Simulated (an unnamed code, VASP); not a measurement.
**TeAs3F in VASP and in the unnamed code**

```
CELL_PARAMETERS angstrom
5.16365 0.00000 0.00000
-2.58182 4.47185 0.00000
0.00000 0.00000 4.88308
ATOMIC_POSITIONS crystal
Te 0.33333 0.66667 0.50000
As 0.19110 0.80890 0.00000
As 0.19110 0.38221 0.00000
As 0.61779 0.80890 0.00000
F 0.00000 0.00000 0.50000
```

Alike in both runs: task relaxation of cell and atoms; functional PBE; k mesh 6 × 6 × 4; occupations gaussian, width 0.1 eV; no spin polarisation.

|  | VASP | unnamed code |
| --- | --- | --- |
| version | VASP 6.6.1 | unnamed code |
| potentials or method | VASP PAW PBE potentials, release 64 (Te, As, F) | scalar-relativistic, plane waves, PAW |
| plane-wave cutoff (eV) | 600 | 420 |
| valence electrons in the cell | 28 | 68 |

The unnamed code gave:

| Item | Value |
| --- | --- |
| gap on the k mesh at the Fermi level, each at its own relaxed structure (eV) | none |
| relaxed volume (Å³/atom) | 28.39 |
| relaxed length of the cell vector where the two differ most in proportion (Å) | 5.881 |

Task: What did VASP give for the same quantities?

Result: gap on the k mesh at the Fermi level, each at its own relaxed structure (eV): none; relaxed volume (Å³/atom): 27.91; relaxed length of the cell vector where the two differ most in proportion (Å): 5.834.

A gap of «none» marks a metal or a gap that the smearing closes. VASP's potentials hold 28 valence electrons a cell and the unnamed code's 68, so a difference there can come from the potentials and not from the codes.

Spin-orbit coupling is off throughout. Noted on VASP's run: the volume moved by over 15 %.

Time and hardware:

|  | VASP | unnamed code |
| --- | --- | --- |
| wall time | not given | 5.0 min |
| run on | 1 core | 1 thread |
| processor | Intel Xeon 8259CL | Arm Neoverse N1 |
| launch command | `mpirun -np 1 vasp_std > vasp.out` | `dft run input.yaml --threads 1 --pin off --max-ram 2560MiB --backend cpu --events-out ev --progress --plain --runs-dir out` |

Each time is that of a single run on a shared host, so it is rough. The unnamed code's time covers its whole relaxation, of 14 steps. The unnamed code was a development build. These times show the scale of the cost.
